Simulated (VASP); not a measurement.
# Al2Co (P6/mmm) in VASP: a series of runs

Runs on Al2Co. Level: PBE. Tasks: relaxation of cell and atoms.

Everything below comes from runs of VASP 6.6.1. Logs are shortened: lines on timing, memory, paths and dates and some standing lists are left out, and cuts for length are marked.

**1. The cell of the first run**

It takes space group P6/mmm (No. 191, hexagonal). The conventional cell has a = 3.714 Å, b = 3.714 Å, c = 3.512 Å, α = 90.00°, β = 90.00°, γ = 120.00°. Al (site symmetry -6m2) has 3 Al at 2.14 Å and 6 Co at 2.77 Å within 2.8 Å. Within 3.8 Å of Co (site symmetry 6/mmm) lie 12 Al at 2.77 Å and 8 Co at 3.51 to 3.71 Å.

The cell was built from a structure type or drawn by symmetry, and may not be a known phase.

**2. Relaxation of cell and atoms, PBE, collinear spin, ferromagnetic start**

Contents of INCAR:

```
  PREC = Accurate
  ENCUT = 600
  EDIFF = 1E-6
  ISMEAR = 0
  SIGMA = 0.1
  LREAL = F
  LASPH = T
  NELM = 150
  ALGO = Normal
  ISIF = 3
  LWAVE = F
  LCHARG = F
  ISPIN = 2
  MAGMOM = 0 0 3
  LORBIT = 11
  LMAXMIX = 4
  GGA = PE
  IBRION = 2
  NSW = 90
  EDIFFG = -0.04
```

Contents of KPOINTS:

```
Automatic mesh
0
Gamma
  6 6 6
```

Contents of POSCAR:

```
Al2Co
1.0
    3.7142229900      0.0000000000      0.0000000000
   -1.8571115000      3.2166114700      0.0000000000
    0.0000000000      0.0000000000      3.5122667800
Al Co
2 1
Direct
    0.3333333300      0.6666666700      0.5000000000
    0.6666666700      0.3333333300      0.5000000000
    0.0000000000      0.0000000000      0.0000000000
```

Potentials or basis: VASP PAW PBE potentials, release 64 (Al, Co).

Launch:

```console
> cat potpaw_PBE.64/Al/POTCAR potpaw_PBE.64/Co/POTCAR > POTCAR
> mpirun -np 1 vasp_std > vasp.out
```

OUTCAR:

```text
PREC = Accurate
   ENCUT = 600
   EDIFF = 1E-6
   ISMEAR = 0
   LREAL = F
   LASPH = T
   NELM = 150
   ISIF = 3
   ISPIN = 2
   LORBIT = 11
   GGA = PE
   IBRION = 2
   NSW = 90
   EDIFFG = -0.04

 ion  position               nearest neighbor table
   1  0.333  0.667  0.500-   2 2.14   2 2.14   2 2.14   3 2.77   3 2.77   3 2.77   3 2.77   3 2.77
                             3 2.77
   2  0.667  0.333  0.500-   1 2.14   1 2.14   1 2.14   3 2.77   3 2.77   3 2.77   3 2.77   3 2.77
                             3 2.77
   3  0.000  0.000  0.000-   1 2.77   2 2.77   1 2.77   2 2.77   2 2.77   2 2.77   1 2.77   1 2.77
                             2 2.77   2 2.77   1 2.77   1 2.77

  LATTYP: Found a hexagonal cell.
 ALAT       =     3.7142229900
 C/A-ratio  =     0.9456262560

  Lattice vectors:

 A1 = (   3.7142229900,   0.0000000000,   0.0000000000)
 A2 = (  -1.8571115000,   3.2166114700,   0.0000000000)
 A3 = (   0.0000000000,   0.0000000000,   3.5122667800)

Analysis of symmetry for initial positions (statically):
=====================================================================
 Subroutine PRICEL returns:
 Original cell was already a primitive cell.

 Routine SETGRP: Setting up the symmetry group for a
 hexagonal supercell.

 Subroutine GETGRP returns: Found 24 space group operations
 (whereof 24 operations were pure point group operations)
 out of a pool of 24 trial point group operations.

The static configuration has the point symmetry D_6h.

Analysis of symmetry for dynamics (positions and initial velocities):
=====================================================================
 Subroutine PRICEL returns:
 Original cell was already a primitive cell.

 Routine SETGRP: Setting up the symmetry group for a
 hexagonal supercell.

 Subroutine GETGRP returns: Found 24 space group operations
 (whereof 24 operations were pure point group operations)
 out of a pool of 24 trial point group operations.

The dynamic configuration has the point symmetry D_6h.

Analysis of structural, dynamic, and magnetic symmetry:
=====================================================================
 Subroutine PRICEL returns:
 Original cell was already a primitive cell.

 Routine SETGRP: Setting up the symmetry group for a
 hexagonal supercell.

 Subroutine GETGRP returns: Found 24 space group operations
 (whereof 24 operations were pure point group operations)
 out of a pool of 24 trial point group operations.

The overall configuration has the point symmetry D_6h.

 Subroutine INISYM returns: Found 24 space group operations
 (whereof 24 operations are pure point group operations),
 and found     1 'primitive' translations

----------------------------------------------------------------------------------------

                                     Primitive cell

  volume of cell :      41.9618

  direct lattice vectors                    reciprocal lattice vectors
     3.714222990  0.000000000  0.000000000     0.269235316  0.155443082  0.000000000
    -1.857111500  3.216611470  0.000000000     0.000000000  0.310886164  0.000000000
     0.000000000  0.000000000  3.512266780     0.000000000  0.000000000  0.284716413

  length of vectors
     3.714222990  3.714222997  3.512266780     0.310886164  0.310886164  0.284716413

  position of ions in fractional coordinates (direct lattice)
     0.333333330  0.666666670  0.500000000
     0.666666670  0.333333330  0.500000000
     0.000000000  0.000000000  0.000000000

  ion indices of the primitive-cell ions
   primitive index   ion index
                 1           1
                 2           2
                 3           3

----------------------------------------------------------------------------------------

 KPOINTS: Automatic mesh

Automatic generation of k-mesh.
 Grid dimensions read from file:
 generate k-points for:    6    6    6

 Generating k-lattice:

  Cartesian coordinates                     Fractional coordinates (reciprocal lattice)
     0.044872553  0.025907180  0.000000000     0.166666667 -0.000000000  0.000000000
     0.000000000  0.051814361  0.000000000     0.000000000  0.166666667  0.000000000
     0.000000000  0.000000000  0.047452736     0.000000000  0.000000000  0.166666667

  Length of vectors
     0.051814361  0.051814361  0.047452736

[... 42 lines left out ...]
   NGXF,Y,Z  is equivalent  to a cutoff of  26.86, 26.86, 26.51 a.u.
 SYSTEM =  unknown system
   PREC   = accura    normal or accurate (medium, high low for compatibility)
   ISTART =      0    job   : 0-new  1-cont  2-samecut
   ICHARG =      2    charge: 1-file 2-atom 10-const
   ISPIN  =      2    spin polarized calculation?
   LNONCOLLINEAR =      F non collinear calculations
   LSORBIT =      F    spin-orbit coupling
   LASPH  =      T    aspherical Exc in radial PAW
   ENCUT  =  600.0 eV  44.10 Ry    6.64 a.u.   7.42  7.42  7.01*2*pi/ulx,y,z
   NELM   =    150;   NELMIN=  2; NELMDL= -5     # of ELM steps
   EDIFF  = 0.1E-05   stopping-criterion for ELM
   LREAL  =      F    real-space projection
   EDIFFG = -.4E-01   stopping-criterion for IOM
   NSW    =     90    number of steps for IOM
   IBRION =      2    ionic relax: 0-MD 1-quasi-New 2-CG
   NFREE  =      1    steps in history (QN), initial steepest desc. (CG)
   ISIF   =      3    stress and relaxation
   ISYM   =      2    0-nonsym 1-usesym 2-fastsym
   POTIM  = 0.5000    time-step for ionic-motion
   TEBEG  =    0.0;   TEEND  =   0.0 temperature during run
   PSTRESS=    0.0 pullay stress
   NELECT =      15.0000    total number of electrons
   NUPDOWN=      -1.0000    fix difference up-down
   EMIN   =  10.00;   EMAX   =-10.00  energy-range for DOS
   EFERMI =   0.00;   METHOD = LEGACY
   ISMEAR =     0;   SIGMA  =   0.10  broadening in eV -4-tet -1-fermi 0-gaus
   EFERMI_NEDOS =   21; number of points for ismear=-14 and -15
   IALGO  =     38    algorithm
   IMIX   =      4    mixing-type and parameters
     AMIX     =   0.40;   BMIX     =  1.00
     AMIX_MAG =   1.60;   BMIX_MAG =  1.00
  volume/ion in A,a.u.               =      13.99        94.39
  Fermi-wavevector in a.u.,A,eV,Ry     =   1.161860  2.195598 18.366766  1.349919
  Thomas-Fermi vector in A             =   2.298428
   LORBIT       =     11    0 simple, 1 ext, 2 COOP (PROOUT), +10 PAW based schemes
   GGA     = PE    functional components
   LHFCALC =     F    Hartree Fock is set to
   AEXX    =    0.0000 exact exchange contribution
   IVDW    =     0    specifies the selected vdW correction
   LEPSILON=     F    determine dielectric tensor
   LRPA    =     F    only Hartree local field effects (RPA)
 conjugate gradient relaxation of ions
 spin polarized calculation
 Gauss-broadening in eV      SIGMA  =   0.10
  energy-cutoff  :      600.00
  volume of cell :       41.96
 maximum number of plane-waves:      1414
 NGX is ok and might be reduce to    30
   NGX = 15   NGY = 15   NGZ = 15

--------------------------------------- Ionic step        1  -------------------------------------------

 number of electron      14.9999995 magnetization       0.4379995

 Free energy of the ion-electron system (eV)
  ---------------------------------------------------
  ext. energy  EPLUGINS =         0.00000000
  ---------------------------------------------------
  free energy    TOTEN  =       -11.28000170 eV

  energy without entropy =      -11.26792651  energy(sigma->0) =      -11.27396411

------------------------ aborting loop because EDIFF is reached ----------------------------------------

  FORCE on cell =-STRESS in cart. coord.  units (eV):
  Direction    XX          YY          ZZ          XY          YZ          ZX
  --------------------------------------------------------------------------------------
  -------------------------------------------------------------------------------------
  Total       12.4995567     12.4995568     -7.5645109     -0.0000000      0.0000000      0.0000000
  in kB      477.2556938    477.2556953   -288.8267143     -0.0000007      0.0000000      0.0000000
  external PRESSURE =     221.8948916 kB  Pullay stress =       0.0000000 kB
[... 94 lines left out ...]
  FREE ENERGIE OF THE ION-ELECTRON SYSTEM (eV)
  ---------------------------------------------------
  free  energy   TOTEN  =       -13.5211480550 eV

  energy  without entropy=      -13.5009519573  energy(sigma->0) =      -13.51105001

[... ionic steps 4 to 7 ...]

--------------------------------------- Ionic step        8  -------------------------------------------

 number of electron      15.0000010 magnetization       0.0000025

 number of electron      15.0000010 magnetization      -0.0000056
[... 75 lines left out ...]
 number of electron      15.0000010 magnetization      -0.0000058

 number of electron      15.0000010 magnetization       0.0000099

 Free energy of the ion-electron system (eV)
  ---------------------------------------------------
  ext. energy  EPLUGINS =         0.00000000
  ---------------------------------------------------
  free energy    TOTEN  =       -14.61424582 eV

  energy without entropy =      -14.61055406  energy(sigma->0) =      -14.61239994

 E-fermi :   9.6596     XC(G=0): -11.4050

 val. band max:        9.6585060045   @ k =   0.1667   0.1667   0.3333
 cond. band min:       9.8090445210   @ k =   0.5000  -0.0000   0.3333
 fundamental gap:      0.1505385165
 Fermi energy:         9.6595583010

 spin component 1

 k-point     1 :       0.0000    0.0000    0.0000
  band No.  band energies     occupation
      1      -1.8327      1.00000
      2       5.9914      1.00000
      3       5.9914      1.00000
      4       7.0674      1.00000
      5       9.0448      1.00000
      6       9.0448      1.00000
      7       9.4416      0.99897
      8       9.4638      0.99718
      9       9.4638      0.99718
     10      10.9278      0.00000
     11      10.9278      0.00000
     12      14.1844      0.00000
     13      18.3745      0.00000
[... 356 lines left out ...]
      2       4.5964      1.00000
      3       6.6144      1.00000
      4       6.7139      1.00000
      5       7.0381      1.00000
      6       8.2903      1.00000
      7       9.1142      1.00000
      8      10.2550      0.00000
      9      10.7912      0.00000
     10      12.0517      0.00000
     11      12.4068      0.00000
     12      13.1695      0.00000
     13      14.2661      0.00000

 [... further k-points ...]

 spin component 2

 k-point     1 :       0.0000    0.0000    0.0000
  band No.  band energies     occupation
      1      -1.8327      1.00000
      2       5.9914      1.00000
      3       5.9914      1.00000
      4       7.0674      1.00000
      5       9.0448      1.00000
      6       9.0448      1.00000
      7       9.4416      0.99897
      8       9.4638      0.99718
      9       9.4638      0.99718
     10      10.9278      0.00000
     11      10.9278      0.00000
     12      14.1844      0.00000
     13      18.3745      0.00000
[... 398 lines left out ...]
  FREE ENERGIE OF THE ION-ELECTRON SYSTEM (eV)
  ---------------------------------------------------
  free  energy   TOTEN  =       -14.6142458176 eV

  energy  without entropy=      -14.6105540598  energy(sigma->0) =      -14.61239994

 reached required accuracy - stopping structural energy minimisation

 total charge

# of ion       s       p       d       tot
------------------------------------------
    1        0.406   0.423   0.000   0.829
    2        0.406   0.423   0.000   0.829
    3        0.375   0.406   7.401   8.182
--------------------------------------------------
tot          1.187   1.253   7.401   9.841

 magnetization (x)

# of ion       s       p       d       tot
------------------------------------------
    1        0.000   0.000   0.000   0.000
    2        0.000   0.000   0.000   0.000
    3       -0.000  -0.000  -0.000  -0.000
--------------------------------------------------
tot          0.000   0.000  -0.000  -0.000
```

Wall time 2.1 min (1 thread of Intel Xeon 6975P-C (Granite Rapids), shared host); peak memory 0.21 GiB.

What came out:

```
Free energy                                           : -14.6142 eV
Relaxed volume                                        : 13.32 Å³/atom
Relaxed cell                                          : a = 4.194 Å, b = 4.194 Å, c = 2.623 Å, α = 90.00°, β = 90.00°, γ = 120.00°
Space group after relaxing (to 0.1 Å)                 : P6/mmm (No. 191)
Energy gained by relaxing                             : 1111.4 meV/atom
Ionic steps                                           : 10
Pressure after relaxing                               : -0.1 GPa
Net moment                                            : 0.00 μB per cell
Valence electrons inside the program's atomic spheres : Al 0.83; Co 8.18
```

The path:
| step | energy change (eV) | largest force (eV/Å) | pressure (GPa) | volume (Å³) |
| --- | --- | --- | --- | --- |
| 1 | 0.0000 | 0.0000 | 22.19 | 41.96 |
| 2 | -2.2138 | 0.0000 | -17.39 | 53.16 |
| 3 | -2.2411 | 0.0000 | -14.62 | 51.35 |
| 4 | -3.2021 | 0.0000 | -9.02 | 43.55 |
| 5 | -3.2085 | 0.0000 | -7.52 | 43.07 |
| 6 | -3.3268 | 0.0000 | 2.72 | 39.14 |
| 7 | -3.3338 | 0.0000 | 0.38 | 39.79 |
| 8 | -3.3337 | 0.0000 | 0.28 | 39.85 |
| 9 | -3.3342 | 0.0000 | -0.21 | 40.00 |
| 10 | -3.3342 | 0.0000 | -0.08 | 39.96 |

Final structure:
```yaml
crystal:
  lattice:
    - [4.19409, 0.00000, 0.00000]
    - [-2.09704, 3.63219, 0.00000]
    - [0.00000, 0.00000, 2.62299]
  atoms:
    - { symbol: Al, position: [0.33333, 0.66667, 0.50000] }
    - { symbol: Al, position: [0.66667, 0.33333, 0.50000] }
    - { symbol: Co, position: [0.00000, 0.00000, 0.00000] }
```

Caveat: a cell axis changed by over 15 % at a fixed basis, so the end point is rough.

**3. Relaxation of cell and atoms, PBE**

This run uses another cell than the first one, of 13.30 Å³/atom.

Contents of INCAR:

```
SYSTEM = Al2Co
ALGO     = Fast           ! electronic algorithm
EDIFF    = 1E-6           ! SCF threshold, eV
EDIFFG   = -0.01          ! ionic threshold
ENCUT    = 600            ! plane-wave cutoff, eV
GGA      = PE             ! functional
IBRION   = 2              ! ionic algorithm
ISIF     = 3              ! what is computed and relaxed
ISMEAR   = 0              ! smearing method
LASPH    = .True.         ! aspherical terms in the spheres
LCHARG   = .False.        ! write CHGCAR
LREAL    = .False.        ! projectors in reciprocal space
LWAVE    = .False.        ! write WAVECAR
NELM     = 60             ! most SCF steps
NSW      = 100            ! ionic steps
PREC     = Accurate       ! precision mode
SIGMA    = 0.1            ! smearing width, eV
```

Contents of KPOINTS:

```
k-points
0
Gamma
  12 12 18
  0 0 0
```

Contents of POSCAR:

```
Al2Co
1.0
    4.1922177781      0.0000000000      0.0000000000
   -2.0961088891      3.6305670941      0.0000000000
    0.0000000000      0.0000000000      2.6218026687
Al Co
2 1
Direct
    0.3333333333      0.6666666667      0.5000000000
    0.6666666667      0.3333333333      0.5000000000
    0.0000000000      0.0000000000      0.0000000000
```

Potentials or basis: VASP PAW PBE potentials, release 64 (Al, Co).

Launch:

```console
> cat potpaw_PBE.64/Al/POTCAR potpaw_PBE.64/Co/POTCAR > POTCAR
> mpirun -np 1 vasp_std > vasp.out
```

Run time: 95 s. Hardware: 1 thread of Intel Xeon 6975P-C (Granite Rapids), shared host; peak memory 0.27 GiB.

Results (log left out):

```yaml
Free_energy: -14.6114 eV
Relaxed_volume: 13.29 Å³/atom
Relaxed_cell: a = 4.191 Å, b = 4.191 Å, c = 2.621 Å, α = 90.00°, β = 90.00°, γ = 120.00°
Space_group_after_relaxing_to_0.1_Å: P6/mmm (No. 191)
Ionic_steps: 4
Pressure_after_relaxing: 0.1 GPa
Band_gap_on_the_k_mesh: zero (an odd number of electrons rules out a gap without spin polarisation)
```

Final structure:
```
Al Co
1.0
     4.19083    0.00000    0.00000
    -2.09542    3.62937    0.00000
     0.00000    0.00000    2.62100
Al Co
2 1
Direct
  0.33333 0.66667 0.50000
  0.66667 0.33333 0.50000
  0.00000 0.00000 0.00000
```

Levels at points of the mesh, in eV from the Fermi level:
```csv
k point,band 6,band 7,band 8,band 9,band 10,band 11
"(0.00, 0.00, 0.00)",-0.57,-0.16,-0.15,-0.15,1.32,1.32
"(0.50, 0.00, 0.00)",-1.62,-0.65,-0.59,0.93,6.61,7.08
"(0.00, 0.00, 0.50)",-1.70,0.54,1.96,1.96,2.86,5.90
"(0.50, 0.00, 0.50)",-1.16,-1.13,0.48,1.02,2.27,2.57
```

Caveat: the run has no spin polarisation. Spin polarisation is off, so any magnetic state and its effect on volume and gap are missing.
